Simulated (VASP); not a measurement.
# Sr (Pm-3m) in VASP: further runs

Sr is run at these levels: PBEsol; tasks: single point.

Program: VASP 6.6.1. These are calculated values, not measurements. Logs are shortened: lines on timing, memory, paths and dates and some standing lists are left out, and cuts for length are marked.

**1. The cell of the first run**

Symmetry: Pm-3m, No. 221, cubic system. Conventional cell: a = 3.599 Å, b = 3.599 Å, c = 3.599 Å, α = 90.00°, β = 90.00°, γ = 90.00°. Sr (site symmetry m-3m) has 6 Sr at 3.60 Å within 4.7 Å.

This isn't the form of Sr at room conditions, which is fcc.

**2. Single point, PBEsol (Ba replaced by Sr, lengths x 0.944, strained)**

The input, INCAR:

```
SYSTEM = Sr
PREC     = Accurate       ! precision mode
ENCUT    = 500            ! plane-wave cutoff, eV
EDIFF    = 1E-6           ! SCF threshold, eV
ISMEAR   = 0              ! smearing method
SIGMA    = 0.1            ! smearing width, eV
LREAL    = .False.        ! projectors in reciprocal space
LASPH    = .True.         ! aspherical terms in the spheres
NELM     = 120            ! most SCF steps
ALGO     = Normal         ! electronic algorithm
ISIF     = 2              ! what is computed and relaxed
LWAVE    = .False.        ! write WAVECAR
LCHARG   = .False.        ! write CHGCAR
GGA      = PS             ! functional
NBANDS   = 11             ! bands
GGA_COMPAT= .False.
```

The input, KPOINTS:

```
Automatic mesh
0
Gamma
  6 6 6
  0 0 0
```

The input, POSCAR:

```
Sr
1.0
    3.5985139418      0.0000000000      0.0000000000
    0.0000000000      3.5985139418      0.0000000000
    0.0000000000      0.0000000000      3.5985139418
Sr
1
Direct
    0.0000000000      0.0000000000      0.0000000000
```

Potentials or basis: VASP PAW PBE potentials, release 64 (Sr_sv).

The run is started by

```sh
cat potpaw_PBE.64/Sr_sv/POTCAR > POTCAR
mpirun -np 1 vasp_std > vasp.out
```

OUTCAR:

```text
SYSTEM = Sr
   PREC = Accurate
   ENCUT = 500
   EDIFF = 1E-6
   ISMEAR = 0
   LREAL = .False.
   LASPH = .True.
   NELM = 120
   ISIF = 2
   GGA = PS

 ion  position               nearest neighbor table
   1  0.000  0.000  0.000-

  LATTYP: Found a simple cubic cell.
 ALAT       =     3.5985139418

  Lattice vectors:

 A1 = (   3.5985139418,   0.0000000000,   0.0000000000)
 A2 = (   0.0000000000,   3.5985139418,   0.0000000000)
 A3 = (   0.0000000000,   0.0000000000,   3.5985139418)

Analysis of symmetry for initial positions (statically):
=====================================================================
 Subroutine PRICEL returns:
 Original cell was already a primitive cell.

 Routine SETGRP: Setting up the symmetry group for a
 simple cubic supercell.

 Subroutine GETGRP returns: Found 48 space group operations
 (whereof 48 operations were pure point group operations)
 out of a pool of 48 trial point group operations.

The static configuration has the point symmetry O_h .

Analysis of symmetry for dynamics (positions and initial velocities):
=====================================================================
 Subroutine PRICEL returns:
 Original cell was already a primitive cell.

 Routine SETGRP: Setting up the symmetry group for a
 simple cubic supercell.

 Subroutine GETGRP returns: Found 48 space group operations
 (whereof 48 operations were pure point group operations)
 out of a pool of 48 trial point group operations.

The dynamic configuration has the point symmetry O_h .

 Subroutine INISYM returns: Found 48 space group operations
 (whereof 48 operations are pure point group operations),
 and found     1 'primitive' translations

----------------------------------------------------------------------------------------

                                     Primitive cell

  volume of cell :      46.5982

  direct lattice vectors                    reciprocal lattice vectors
     3.598513942  0.000000000  0.000000000     0.277892490  0.000000000  0.000000000
     0.000000000  3.598513942  0.000000000     0.000000000  0.277892490  0.000000000
     0.000000000  0.000000000  3.598513942     0.000000000  0.000000000  0.277892490

  length of vectors
     3.598513942  3.598513942  3.598513942     0.277892490  0.277892490  0.277892490

[... 76 lines left out ...]
   NSW    =      0    number of steps for IOM
   IBRION =     -1    ionic relax: 0-MD 1-quasi-New 2-CG
   NFREE  =      0    steps in history (QN), initial steepest desc. (CG)
   ISIF   =      2    stress and relaxation
   ISYM   =      2    0-nonsym 1-usesym 2-fastsym
   POTIM  = 0.5000    time-step for ionic-motion
   TEBEG  =    0.0;   TEEND  =   0.0 temperature during run
   PSTRESS=    0.0 pullay stress
   NELECT =      10.0000    total number of electrons
   NUPDOWN=      -1.0000    fix difference up-down
   EMIN   =  10.00;   EMAX   =-10.00  energy-range for DOS
   EFERMI =   0.00;   METHOD = LEGACY
   ISMEAR =     0;   SIGMA  =   0.10  broadening in eV -4-tet -1-fermi 0-gaus
   EFERMI_NEDOS =   21; number of points for ismear=-14 and -15
   IALGO  =     38    algorithm
   IMIX   =      4    mixing-type and parameters
     AMIX     =   0.40;   BMIX     =  1.00
     AMIX_MAG =   1.60;   BMIX_MAG =  1.00
  volume/ion in A,a.u.               =      46.60       314.46
  Fermi-wavevector in a.u.,A,eV,Ry     =   0.980133  1.852183 13.070580  0.960661
  Thomas-Fermi vector in A             =   2.111040
   LORBIT       =      0    0 simple, 1 ext, 2 COOP (PROOUT), +10 PAW based schemes
   GGA     = PS    functional components
   LHFCALC =     F    Hartree Fock is set to
   AEXX    =    0.0000 exact exchange contribution
   IVDW    =     0    specifies the selected vdW correction
   LEPSILON=     F    determine dielectric tensor
   LRPA    =     F    only Hartree local field effects (RPA)
 non-spin polarized calculation
 Gauss-broadening in eV      SIGMA  =   0.10
  energy-cutoff  :      500.00
  volume of cell :       46.60
 maximum number of plane-waves:      1213
 NGX is ok and might be reduce to    28

 number of electron      10.0000000 magnetization

 Free energy of the ion-electron system (eV)
  ---------------------------------------------------
  ext. energy  EPLUGINS =         0.00000000
  ---------------------------------------------------
  free energy    TOTEN  =        -1.41357172 eV

  energy without entropy =       -1.40321440  energy(sigma->0) =       -1.40839306

 E-fermi :   1.8195     XC(G=0):  -7.9529

 val. band max:        1.7855385404   @ k =   0.5000   0.1667   0.0000
 cond. band min:       1.8717598304   @ k =   0.5000   0.3333   0.3333
 fundamental gap:      0.0862212900
 Fermi energy:         1.8194590527

 k-point     1 :       0.0000    0.0000    0.0000
  band No.  band energies     occupation
      1     -34.5443      2.00000
      2     -16.3194      2.00000
      3     -16.3194      2.00000
      4     -16.3194      2.00000
      5      -1.7284      2.00000
      6       2.5236      0.00000
      7       2.5236      0.00000
      8       7.7255      0.00000
      9       7.7255      0.00000
     10       7.7255      0.00000
     11      10.5231      0.00000
[... 253 lines left out ...]
 k-point    20 :       0.5000    0.5000    0.5000
  band No.  band energies     occupation
      1     -34.4214      2.00000
      2     -16.7030      2.00000
      3     -16.7030      2.00000
      4     -16.7030      2.00000
      5       2.3022      0.00000
      6       2.3022      0.00000
      7       2.3022      0.00000
      8       6.7495      0.00000
      9       8.4713      0.00000
     10       8.4713      0.00000
     11       8.4713      0.00000

------------------------ aborting loop because EDIFF is reached ----------------------------------------

  FORCE on cell =-STRESS in cart. coord.  units (eV):
  Direction    XX          YY          ZZ          XY          YZ          ZX
  --------------------------------------------------------------------------------------
  -------------------------------------------------------------------------------------
  Total        0.5001530      0.5001530      0.5001530     -0.0000000      0.0000000      0.0000000
  in kB       17.1966506     17.1966506     17.1966506     -0.0000000      0.0000000      0.0000000
  external PRESSURE =      17.1966506 kB  Pullay stress =       0.0000000 kB

 VOLUME and BASIS-vectors are now :
 -----------------------------------------------------------------------------
  energy-cutoff  :      500.00
  volume of cell :       46.60
      direct lattice vectors                 reciprocal lattice vectors
     3.598513942  0.000000000  0.000000000     0.277892490  0.000000000  0.000000000
     0.000000000  3.598513942  0.000000000     0.000000000  0.277892490  0.000000000
     0.000000000  0.000000000  3.598513942     0.000000000  0.000000000  0.277892490

 POSITION                                       TOTAL-FORCE (eV/Angst)
 -----------------------------------------------------------------------------------
      0.00000      0.00000      0.00000         0.000000      0.000000      0.000000
 -----------------------------------------------------------------------------------
    total drift:                               -0.000000     -0.000000     -0.000000

  FREE ENERGIE OF THE ION-ELECTRON SYSTEM (eV)
  ---------------------------------------------------
  free  energy   TOTEN  =        -1.4135717154 eV

  energy  without entropy=       -1.4032143960  energy(sigma->0) =       -1.40839306
```

OSZICAR:

```text
N       E                     dE             d eps       ncg     rms          rms(c)
DAV:   1     0.347838026216E+02    0.34784E+02   -0.48697E+03   440   0.783E+02
DAV:   2     0.883462376962E-01   -0.34695E+02   -0.33967E+02   508   0.148E+02
DAV:   3    -0.136843841302E+01   -0.14568E+01   -0.14418E+01   634   0.232E+01
DAV:   4    -0.142938323681E+01   -0.60945E-01   -0.59910E-01   567   0.442E+00
DAV:   5    -0.143236089468E+01   -0.29777E-02   -0.29776E-02   638   0.643E-01    0.136E+01
DAV:   6    -0.142075800694E+01    0.11603E-01   -0.94105E-03   602   0.889E-01    0.783E+00
DAV:   7    -0.141339513533E+01    0.73629E-02   -0.20992E-02   628   0.121E+00    0.193E-01
DAV:   8    -0.141354587598E+01   -0.15074E-03   -0.51017E-04   663   0.146E-01    0.612E-02
DAV:   9    -0.141357162560E+01   -0.25750E-04   -0.25923E-05   632   0.385E-02    0.212E-02
DAV:  10    -0.141357171539E+01   -0.89789E-07   -0.40233E-06   516   0.156E-02
   1 F= -.14135717E+01 E0= -.14083931E+01  d E =-.103573E-01
```

stdout:

```text
POSCAR found type information on POSCAR Sr
 POSCAR found :  1 types and       1 ions
 scaLAPACK will be used
 -----------------------------------------------------------------------------
|                                                                             |
|                                                                             |
|     You enforced a specific xc type in the INCAR file but a different       |
|     I HOPE YOU KNOW WHAT YOU ARE DOING!                                     |
|                                                                             |
 -----------------------------------------------------------------------------

 LDA part: xc-table for (Slater+PW92), standard interpolation
 POSCAR, INCAR and KPOINTS ok, starting setup
 FFT: planning ... GRIDC
 FFT: planning ... GRID_SOFT
 FFT: planning ... GRID
 WAVECAR not read
 entering main loop
```

It took 8 s on 1 thread of Intel Xeon (Emerald Rapids), shared host; peak memory 0.16 GiB.

Results:

```yaml
Free_energy: -1.4136 eV
Pressure: 1.7 GPa
Band_gap_on_the_k_mesh: zero (bands 5 and 6 overlap by 0.54 eV)
```

Levels at points of the mesh, in eV from the Fermi level:
```csv
k point,band 1,band 2,band 3,band 4,band 5,band 6,band 7,band 8,band 9,band 10
"(0.00, 0.00, 0.00)",-36.36,-18.14,-18.14,-18.14,-3.55,0.70,0.70,5.91,5.91,5.91
"(0.50, 0.00, 0.00)",-36.32,-18.67,-18.09,-18.09,-1.06,0.17,1.39,3.56,3.56,6.16
"(0.50, 0.50, 0.00)",-36.28,-18.59,-18.59,-18.05,-0.72,1.03,3.12,3.12,4.11,4.11
"(0.50, 0.50, 0.50)",-36.24,-18.52,-18.52,-18.52,0.48,0.48,0.48,4.93,6.65,6.65
```

Caveat: the cell differs from its parent crystal (Ba replaced by Sr, lengths x 0.944, strained); the PAW data sets were made with another functional, which shifts forces and pressure a little.

**3. Single point, PBEsol (Ba replaced by Sr, lengths x 0.944, strained)**

The input, INCAR:

```
PREC = Accurate
ENCUT = 500
EDIFF = 1E-6
ISMEAR = 0
SIGMA = 0.1
LREAL = F
LASPH = T
NELM = 120
ALGO = Normal
ISIF = 2
LWAVE = F
LCHARG = F
GGA = PS
NBANDS = 11
GGA_COMPAT = F
```

The input, KPOINTS:

```
Automatic mesh
0
Gamma
  6 6 6
```

The input, POSCAR:

```
Sr
1.0
    3.8007412369      0.0000000000      0.0000000000
    0.0000000000      3.8007412369      0.0000000000
    0.0000000000      0.0000000000      3.8007412369
Sr
1
Direct
    0.0000000000      0.0000000000      0.0000000000
```

Potentials or basis: VASP PAW PBE potentials, release 64 (Sr_sv).

The run is started by

```sh
cat potpaw_PBE.64/Sr_sv/POTCAR > POTCAR
mpirun -np 1 vasp_std > vasp.out
```

OUTCAR:

```text
PREC = Accurate
   ENCUT = 500
   EDIFF = 1E-6
   ISMEAR = 0
   LREAL = F
   LASPH = T
   NELM = 120
   ISIF = 2
   GGA = PS

 ion  position               nearest neighbor table
   1  0.000  0.000  0.000-

  LATTYP: Found a simple cubic cell.
 ALAT       =     3.8007412369

  Lattice vectors:

 A1 = (   3.8007412369,   0.0000000000,   0.0000000000)
 A2 = (   0.0000000000,   3.8007412369,   0.0000000000)
 A3 = (   0.0000000000,   0.0000000000,   3.8007412369)

Analysis of symmetry for initial positions (statically):
=====================================================================
 Subroutine PRICEL returns:
 Original cell was already a primitive cell.

 Routine SETGRP: Setting up the symmetry group for a
 simple cubic supercell.

 Subroutine GETGRP returns: Found 48 space group operations
 (whereof 48 operations were pure point group operations)
 out of a pool of 48 trial point group operations.

The static configuration has the point symmetry O_h .

Analysis of symmetry for dynamics (positions and initial velocities):
[... 158 lines left out ...]
 Fermi energy:         1.2182723545

 k-point     1 :       0.0000    0.0000    0.0000
  band No.  band energies     occupation
      1     -35.3505      2.00000
      2     -17.2022      2.00000
      3     -17.2022      2.00000
      4     -17.2022      2.00000
      5      -2.1151      2.00000
      6       2.0304      0.00000
      7       2.0304      0.00000
      8       6.4385      0.00000
      9       6.4385      0.00000
     10       6.4385      0.00000
     11       8.9309      0.00000
[... 253 lines left out ...]
 k-point    20 :       0.5000    0.5000    0.5000
  band No.  band energies     occupation
      1     -35.2876      2.00000
      2     -17.4403      2.00000
      3     -17.4403      2.00000
      4     -17.4403      2.00000
      5       1.8712      0.00000
      6       1.8712      0.00000
      7       1.8712      0.00000
      8       5.9564      0.00000
      9       6.6848      0.00000
     10       6.6848      0.00000
     11       6.6848      0.00000

------------------------ aborting loop because EDIFF is reached ----------------------------------------

  FORCE on cell =-STRESS in cart. coord.  units (eV):
  Direction    XX          YY          ZZ          XY          YZ          ZX
  --------------------------------------------------------------------------------------
  -------------------------------------------------------------------------------------
  Total       -0.0518328     -0.0518328     -0.0518328      0.0000000     -0.0000000      0.0000000
  in kB       -1.5125520     -1.5125520     -1.5125520      0.0000000     -0.0000000      0.0000000
  external PRESSURE =      -1.5125520 kB  Pullay stress =       0.0000000 kB

 VOLUME and BASIS-vectors are now :
 -----------------------------------------------------------------------------
  energy-cutoff  :      500.00
  volume of cell :       54.90
      direct lattice vectors                 reciprocal lattice vectors
     3.800741237  0.000000000  0.000000000     0.263106573  0.000000000  0.000000000
     0.000000000  3.800741237  0.000000000     0.000000000  0.263106573  0.000000000
     0.000000000  0.000000000  3.800741237     0.000000000  0.000000000  0.263106573

 POSITION                                       TOTAL-FORCE (eV/Angst)
 -----------------------------------------------------------------------------------
      0.00000      0.00000      0.00000         0.000000      0.000000      0.000000
 -----------------------------------------------------------------------------------
    total drift:                               -0.000000     -0.000000     -0.000000

  FREE ENERGIE OF THE ION-ELECTRON SYSTEM (eV)
  ---------------------------------------------------
  free  energy   TOTEN  =        -1.4515647556 eV

  energy  without entropy=       -1.4440377353  energy(sigma->0) =       -1.44780125
```

OSZICAR:

```text
N       E                     dE             d eps       ncg     rms          rms(c)
DAV:   1     0.349328365183E+02    0.34933E+02   -0.46068E+03   440   0.744E+02
DAV:   2     0.262526840055E+00   -0.34670E+02   -0.34041E+02   503   0.149E+02
DAV:   3    -0.139241060331E+01   -0.16549E+01   -0.16298E+01   662   0.228E+01
DAV:   4    -0.146083489366E+01   -0.68424E-01   -0.68116E-01   566   0.461E+00
DAV:   5    -0.146310519154E+01   -0.22703E-02   -0.22702E-02   687   0.593E-01    0.123E+01
DAV:   6    -0.145663992988E+01    0.64653E-02   -0.77794E-03   611   0.903E-01    0.697E+00
DAV:   7    -0.145155985326E+01    0.50801E-02   -0.16558E-02   546   0.121E+00    0.246E-01
DAV:   8    -0.145154435966E+01    0.15494E-04   -0.12572E-03   654   0.201E-01    0.117E-01
DAV:   9    -0.145156411421E+01   -0.19755E-04   -0.24780E-05   534   0.453E-02    0.349E-02
DAV:  10    -0.145156475561E+01   -0.64140E-06   -0.65644E-06   644   0.191E-02
   1 F= -.14515648E+01 E0= -.14478012E+01  d E =-.752702E-02
```

It took 9.5 s on 1 thread of Intel Xeon (Emerald Rapids), shared host; peak memory 0.15 GiB.

Results:

- Free energy: -1.4516 eV
- Pressure: -0.2 GPa
- Band gap on the k mesh: zero (bands 5 and 6 overlap by 0.72 eV)

Caveat: the cell differs from its parent crystal (Ba replaced by Sr, lengths x 0.944, strained); the PAW data sets were made with another functional, which shifts forces and pressure a little.

The gap in the log of VASP goes by the Fermi energy; the results here count the filled bands.